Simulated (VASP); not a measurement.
# Mg4H in VASP: a series of runs, part 2 of 2

VASP 6.6.1. The steps go on from the part before.

## (3) Relaxation of the atoms, PBEsol

Input file INCAR:

```
PREC = Accurate
ENCUT = 520
EDIFF = 1E-7
ISMEAR = 0
SIGMA = 0.1
LREAL = F
LASPH = T
NELM = 60
ALGO = Normal
ISIF = 2
LWAVE = F
LCHARG = F
LDIPOL = T
IDIPOL = 3
DIPOL = 0.5 0.5 0.342
GGA = PS
IBRION = 2
NSW = 36
EDIFFG = -0.025
```

Input file KPOINTS:

```
regular mesh
0
Gamma
  8 5 1
```

Input file POSCAR:

```
Mg4H
1.0
    3.1881999939      0.0000000000      0.0000000000
    0.0000000000      5.1084658709      0.0000000000
    0.0000000000      0.0000000000     19.1358427726
Mg H
4 1
Selective dynamics
Direct
    0.0000000000      0.7500000000      0.2090318178  F F F
    0.5000000000      0.2500000000      0.2571276385  F F F
    0.5000000000      0.7500000000      0.3576109084  F F F
    0.0000000000      0.2500000000      0.3990335238  F F F
    0.1250000000      0.2500000000      0.4875013877  F F T
```

Potentials or basis: VASP PAW PBE potentials, release 64 (Mg, H).

Run with:

```sh
$ cat potpaw_PBE.64/Mg/POTCAR potpaw_PBE.64/H/POTCAR > POTCAR
$ mpirun -np 1 vasp_std > vasp.out
```

OUTCAR:

```text
PREC = Accurate
   ENCUT = 520
   EDIFF = 1E-7
   ISMEAR = 0
   LREAL = F
   LASPH = T
   NELM = 60
   ISIF = 2
   GGA = PS
   IBRION = 2
   NSW = 36
   EDIFFG = -0.025

 ion  position               nearest neighbor table
   1  0.000  0.750  0.209-   2 3.15   2 3.15   2 3.15   2 3.15   3 3.26   3 3.26
   2  0.500  0.250  0.257-   1 3.15   1 3.15   1 3.15   1 3.15   4 3.15   4 3.15   3 3.20   3 3.20

   3  0.500  0.750  0.358-   4 3.11   4 3.11   4 3.11   4 3.11   2 3.20   2 3.20   1 3.26   1 3.26

   4  0.000  0.250  0.399-   5 1.74   3 3.11   3 3.11   3 3.11   3 3.11   2 3.15   2 3.15
   5  0.125  0.250  0.488-   4 1.74

  LATTYP: Found a simple orthorhombic cell.
 ALAT       =     3.1881999939
 B/A-ratio  =     1.6023040840
 C/A-ratio  =     6.0020835610

  Lattice vectors:

 A1 = (   3.1881999939,   0.0000000000,   0.0000000000)
 A2 = (   0.0000000000,   5.1084658709,   0.0000000000)
 A3 = (   0.0000000000,   0.0000000000,  19.1358427726)

Analysis of symmetry for initial positions (statically):
=====================================================================
 Subroutine PRICEL returns:
 Original cell was already a primitive cell.

 Routine SETGRP: Setting up the symmetry group for a
 simple orthorhombic supercell.

[... 258 lines left out ...]

 number of electron       9.0000000 magnetization

 dipolmoment           0.000000      0.000000      0.238827 electrons x Angstroem

 Free energy of the ion-electron system (eV)
  ---------------------------------------------------
  ext. energy  EPLUGINS =         0.00000000
  ---------------------------------------------------
  free energy    TOTEN  =        -7.99778190 eV

  energy without entropy =       -7.98469438  energy(sigma->0) =       -7.99123814

 E-fermi :  -2.4575     XC(G=0):  -3.4889

 val. band max:       -2.6332645951   @ k =   0.0000   0.0000   0.0000
 cond. band min:      -2.4298522455   @ k =   0.1250   0.2000   0.0000
 fundamental gap:      0.2034123496
 Fermi energy:        -2.4574624578

 k-point     1 :       0.0000    0.0000    0.0000
  band No.  band energies     occupation
      1      -8.5826      2.00000
      2      -6.5726      2.00000
      3      -4.5519      2.00000
      4      -3.2604      2.00000
      5      -2.6333      1.98709
      6      -2.1787      0.00008
      7      -1.2073      0.00000
      8      -0.4111      0.00000
[... 144 lines left out ...]
 k-point    15 :       0.5000    0.4000    0.0000
  band No.  band energies     occupation
      1      -4.2910      2.00000
      2      -4.0916      2.00000
      3      -3.5643      2.00000
      4      -3.1009      2.00000
      5      -2.8480      2.00000
      6      -1.6471      0.00000
      7      -1.3788      0.00000
      8      -0.7074      0.00000

------------------------ aborting loop because EDIFF is reached ----------------------------------------

 vacuum level on the upper side and lower side of the slab       (xc-potential included)         1.274        -1.308

  FORCE on cell =-STRESS in cart. coord.  units (eV):
  Direction    XX          YY          ZZ          XY          YZ          ZX
  --------------------------------------------------------------------------------------
  -------------------------------------------------------------------------------------
  Total        0.3760693     -0.3265981     -0.8068828      0.0000000      0.0000000      0.2866149
  in kB        1.9332805     -1.6789609     -4.1479868      0.0000000      0.0000000      1.4734172
  external PRESSURE =      -1.2978891 kB  Pullay stress =       0.0000000 kB
[... 20 lines left out ...]
  FREE ENERGIE OF THE ION-ELECTRON SYSTEM (eV)
  ---------------------------------------------------
  free  energy   TOTEN  =        -7.9977818989 eV

  energy  without entropy=       -7.9846943811  energy(sigma->0) =       -7.99123814

 reached required accuracy - stopping structural energy minimisation

 vacuum level on the upper side and lower side of the slab         3.447         0.792
```

OSZICAR:

```text
N       E                     dE             d eps       ncg     rms          rms(c)
DAV:   1     0.177438581918E+02    0.17744E+02   -0.23323E+03   240   0.661E+02
DAV:   2    -0.813177827254E+01   -0.25876E+02   -0.24921E+02   400   0.749E+01
DAV:   3    -0.906769137419E+01   -0.93591E+00   -0.93468E+00   296   0.212E+01
[... 30 lines left out ...]
DAV:   1    -0.799778683742E+01   -0.58872E-04   -0.49339E-03   240   0.602E-01    0.138E-02
DAV:   2    -0.799778385696E+01    0.29805E-05   -0.38660E-05   296   0.421E-02    0.744E-03
DAV:   3    -0.799778288128E+01    0.97568E-06   -0.21295E-05   248   0.181E-02    0.424E-03
DAV:   4    -0.799778191677E+01    0.96451E-06   -0.64117E-06   280   0.114E-02    0.691E-04
DAV:   5    -0.799778189894E+01    0.17831E-07   -0.60487E-07   304   0.517E-03
   3 F= -.79977819E+01 E0= -.79912381E+01  d E =-.130415E-03
```

CONTCAR:

```text
Mg4H
   1.00000000000000
     3.1881999939000001    0.0000000000000000    0.0000000000000000
     0.0000000000000000    5.1084658708999999    0.0000000000000000
     0.0000000000000000    0.0000000000000000   19.1358427726000002
  Mg              H
     4     1
Selective dynamics
Direct
     0.0000000000000000    0.7500000000000000    0.2090318178000032   F   F   F
     0.5000000000000000    0.2500000000000000    0.2571276385000019   F   F   F
     0.5000000000000000    0.7500000000000000    0.3576109083999981   F   F   F
     0.0000000000000000    0.2500000000000000    0.3990335238000000   F   F   F
     0.1250000000000000    0.2500000000000000    0.4871885671635370   F   F   T

  0.00000000E+00  0.00000000E+00  0.00000000E+00
  0.00000000E+00  0.00000000E+00  0.00000000E+00
  0.00000000E+00  0.00000000E+00  0.00000000E+00
  0.00000000E+00  0.00000000E+00  0.00000000E+00
  0.00000000E+00  0.00000000E+00  0.00000000E+00
```

Run time: 1.9 min. Hardware: 1 thread of Intel Xeon 6975P-C (Granite Rapids), shared host; peak memory 0.39 GiB.

Results:

```
Free energy               : -7.9978 eV
Energy gained by relaxing : 0.0 meV/atom
Ionic steps               : 3
Band gap on the k mesh    : zero (an odd number of electrons rules out a gap without spin polarisation)
```

The path:
| step | energy change (eV) | largest force on free atoms (eV/Å) | pressure (GPa) |
| --- | --- | --- | --- |
| 1 | 0.0000 | 0.0438 | -0.14 |
| 2 | -0.0001 | 0.0284 | -0.14 |
| 3 | -0.0001 | 0.0005 | -0.13 |

Final structure:
```
Mg H
1.0
     3.18820    0.00000    0.00000
     0.00000    5.10847    0.00000
     0.00000    0.00000   19.13584
Mg H
4 1
Direct
  0.00000 0.75000 0.20903
  0.50000 0.25000 0.25713
  0.50000 0.75000 0.35761
  0.00000 0.25000 0.39903
  0.12500 0.25000 0.48719
```

Levels at points of the mesh, in eV from the Fermi level:
```csv
k point,band 1,band 2,band 3,band 4,band 5,band 6,band 7,band 8
"(0.00, 0.00, 0.00)",-6.13,-4.12,-2.09,-0.80,-0.18,0.28,1.25,2.05
"(0.50, 0.00, 0.00)",-2.59,-2.49,-1.32,-0.41,0.48,2.44,2.61,2.74
```

Caveat: the PAW data sets were made with another functional, which shifts forces and pressure a little.

## (4) Relaxation of the atoms, PBEsol

Input file INCAR:

```
SYSTEM = Mg4H
PREC     = Accurate       ! precision mode
ENCUT    = 520            ! plane-wave cutoff, eV
EDIFF    = 1E-7           ! SCF threshold, eV
ISMEAR   = 0              ! smearing method
SIGMA    = 0.1            ! smearing width, eV
LREAL    = .False.        ! projectors in reciprocal space
LASPH    = .True.         ! aspherical terms in the spheres
NELM     = 80             ! most SCF steps
ALGO     = Normal         ! electronic algorithm
ISIF     = 2              ! what is computed and relaxed
LWAVE    = .False.        ! write WAVECAR
LCHARG   = .False.        ! write CHGCAR
LDIPOL   = .True.       
IDIPOL   = 3            
DIPOL    = 0.5 0.5 0.329
GGA      = PS             ! functional
IBRION   = 2              ! ionic algorithm
NSW      = 36             ! ionic steps
EDIFFG   = -0.025         ! ionic threshold
```

Input file KPOINTS:

```
regular mesh
0
Gamma
  8 5 1
  0 0 0
```

POSCAR: that of step 3 with these lines changed.

```diff
@@ -13,2 +13,2 @@
     0.0000000000      0.2500000000      0.3990335238  F F F
-    0.1250000000      0.2500000000      0.4875013877  F F T
+    0.5000000000      0.5000000000      0.4197674015  F F T
```

Run with:

```sh
$ cat potpaw_PBE.64/Mg/POTCAR potpaw_PBE.64/H/POTCAR > POTCAR
$ mpirun -np 1 vasp_std > vasp.out
```

Wall time 3.4 min (1 thread of Intel Xeon Platinum 8259CL at 2.50GHz (Skylake/Cascade Lake), shared host); peak memory 0.4 GiB.

The run converged. Its results:

- Free energy: -8.7539 eV
- Energy gained by relaxing: 18.5 meV/atom
- Ionic steps: 5
- Band gap on the k mesh: zero (an odd number of electrons rules out a gap without spin polarisation)

The path:
```csv
step,energy change (eV),largest force on free atoms (eV/Å),pressure (GPa)
1,0.0000,0.7562,-0.16
2,-0.0254,0.6389,-0.22
3,-0.0767,0.3018,-0.37
4,-0.0761,0.2845,-0.63
5,-0.0924,0.0168,-0.52
```

Final structure:
```cif
data_structure
_symmetry_space_group_name_H-M 'P 1'
_symmetry_Int_Tables_number 1
_cell_length_a 3.1882
_cell_length_b 5.1085
_cell_length_c 19.1358
_cell_angle_alpha 90.000
_cell_angle_beta 90.000
_cell_angle_gamma 90.000
_cell_volume 311.66
loop_
_atom_site_label
_atom_site_type_symbol
_atom_site_fract_x
_atom_site_fract_y
_atom_site_fract_z
_atom_site_occupancy
Mg1 Mg 0.00000 0.75000 0.20903 1
Mg2 Mg 0.50000 0.25000 0.25713 1
Mg3 Mg 0.50000 0.75000 0.35761 1
Mg4 Mg 0.00000 0.25000 0.39903 1
H1 H 0.50000 0.50000 0.43328 1
```

Levels at points of the mesh, in eV from the Fermi level:
| k point | band 3 | band 4 | band 5 | band 6 | band 7 | band 8 |
| --- | --- | --- | --- | --- | --- | --- |
| (0.00, 0.00, 0.00) | -2.37 | -1.01 | -0.23 | 0.31 | 1.30 | 1.93 |
| (0.50, 0.00, 0.00) | -1.95 | -0.37 | 0.62 | 2.28 | 2.30 | 2.59 |

Caveat: the PAW data sets were made with another functional, which shifts forces and pressure a little.

## (5) Overview

```csv
cell,gap on the mesh (eV)
"atoms relaxed, atomic positions A",none
"atoms relaxed, atomic positions B",none
"atoms relaxed, atomic positions C",none
```

Alike in all rows: task relaxation of the atoms; level PBEsol; potentials or basis VASP PAW PBE potentials, release 64 (Mg, H); no spin polarisation; k mesh 8 × 5 × 1; cutoff (eV) 520; smearing gaussian 0.1 eV.

Caveats: the PAW data sets were made with another functional, which shifts forces and pressure a little; the relaxation stopped at its first step, so nothing moved (at least some runs).

Absolute energies hang on the potentials; compare differences alone.

The gap in the log of VASP goes by the Fermi energy; the results here count the filled bands.